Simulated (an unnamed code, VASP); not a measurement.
Two plane-wave programs on SiC5

File INCAR:

```
SYSTEM = SiC5
PREC     = Accurate       ! precision mode
ENCUT    = 600            ! plane-wave cutoff, eV
EDIFF    = 1E-6           ! SCF threshold, eV
ISMEAR   = 0              ! smearing method
SIGMA    = 0.1            ! smearing width, eV
LREAL    = .False.        ! projectors in reciprocal space
LASPH    = .True.         ! aspherical terms in the spheres
NELM     = 80             ! most SCF steps
ALGO     = Normal         ! electronic algorithm
ISIF     = 3              ! what is computed and relaxed
LWAVE    = .False.        ! write WAVECAR
LCHARG   = .False.        ! write CHGCAR
GGA      = PE             ! functional
IBRION   = 2              ! ionic algorithm
NSW      = 100            ! ionic steps
EDIFFG   = -0.01          ! ionic threshold
```

The input KPOINTS:

```
regular mesh
0
Gamma
  14 14 14
  0 0 0
```

The input POSCAR:

```
SiC5
1.0
   -2.0383108734      2.0383108734      2.7526405992
    2.0383108734     -2.0383108734      2.7526405992
    2.0383108734      2.0383108734     -2.7526405992
Si C
1 5
Direct
    0.5000000000      0.5000000000      0.0000000000
    0.5000000000      0.5000000000      0.5000000000
    0.0000000000      0.0000000000      0.5000000000
    0.5000000000      0.0000000000      0.0000000000
    0.0000000000      0.5000000000      0.0000000000
    0.0000000000      0.0000000000      0.0000000000
```

Input for the unnamed code:

```yaml
crystal:
  lattice:
    - [-2.0383108734, 2.0383108734, 2.7526405992]
    - [2.0383108734, -2.0383108734, 2.7526405992]
    - [2.0383108734, 2.0383108734, -2.7526405992]
  atoms:
    - { symbol: Si, position: [0.5, 0.5, 0.0] }
    - { symbol: C, position: [0.5, 0.5, 0.5] }
    - { symbol: C, position: [0.0, 0.0, 0.5] }
    - { symbol: C, position: [0.5, 0.0, 0.0] }
    - { symbol: C, position: [0.0, 0.5, 0.0] }
    - { symbol: C, position: [0.0, 0.0, 0.0] }
basis:
  ecutwfc: 420
kpoints:
  mp_grid: { grid: [14, 14, 14] }
hamiltonian:
  xc: pbe
scf:
  occupations: { method: gaussian, width: 0.1 }
output:
  forces: true
  stress: true
  eigenvalues: true
relax:
  adjacent_minimum: "off"
  f_tol: 0.01
  max_steps: 80
  cell: { stress_tol: 0.05 }
```

Alike in both runs: task relaxation of cell and atoms; functional PBE; k mesh 14 × 14 × 14; occupations gaussian, width 0.1 eV; no spin polarisation.

```csv
,VASP,unnamed code
version,VASP 6.6.1,unnamed code
potentials or method,"VASP PAW PBE potentials, release 64 (Si, C)","scalar-relativistic, plane waves, PAW"
plane-wave cutoff (eV),600,420
valence electrons in the cell,24,24
```

```csv
,VASP,unnamed code,unnamed code less VASP
"gap on the k mesh at the Fermi level, each at its own relaxed structure (eV)",none,none,-
relaxed volume (Å³/atom),7.62,7.62,0.000
relaxed length of the cell vector where the two differ most in proportion (Å),3.992,3.992,+0.0003
```

A gap of «none» marks a metal or a gap that the smearing closes.

Run times:

|  | unnamed code | VASP |
| --- | --- | --- |
| wall time | 79 s | not given |
| run on | 1 thread | 1 core |
| processor | Intel Xeon at 2.7 GHz | Intel Xeon Platinum 8259CL (Skylake/Cascade Lake) |
| launch command | `dft run input.yaml --threads 1 --pin off --max-ram 2560MiB --backend cpu --events-out ev --progress --plain --runs-dir out` | `mpirun -np 1 vasp_std > vasp.out` |

Each time is that of a single run on a host shared with other jobs, which can slow it. The unnamed code's time covers its whole relaxation, of 6 steps. The unnamed code was a development build.
